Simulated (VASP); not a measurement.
PbSe:

```xyz
2
Lattice="0.0000 3.0621 3.0621 3.0621 0.0000 3.0621 3.0621 3.0621 0.0000" Properties=species:S:1:pos:R:3 pbc="T T T"
Pb    0.0000    0.0000    0.0000
Se    3.0621    3.0621    3.0621
```

Base run:

```yaml
Program: VASP 6.6.1
Functional: PBE
Potentials_or_basis: VASP PAW PBE potentials, release 64 (Pb_d, Se)
Cutoff: 500 eV
k_mesh: 9 × 9 × 9
Occupations: methfessel-paxton, width 0.2 eV
Spin: no spin polarisation
```

Its results: pressure 2.3 GPa.

Question: The run is repeated on the same cell with these changes: functional from PBE to r2SCAN; cutoff from 500 eV to 550 eV; occupations from methfessel-paxton, width 0.2 eV to fermi-dirac, width 0.01 eV. What comes out?

Answer: Pressure 1.5 GPa.

Caveats: the PAW data sets were made with another functional, which shifts forces and pressure a little (at least some runs).

Cost: of two timed runs behind this (inputs of 2 atoms), the shorter needed 26 s of wall time and the longer 1.9 min, on one MPI rank of Intel Xeon Platinum 8259CL (Skylake/Cascade Lake) or Intel Xeon Platinum 8375C (Ice Lake). The hosts were shared with other jobs.
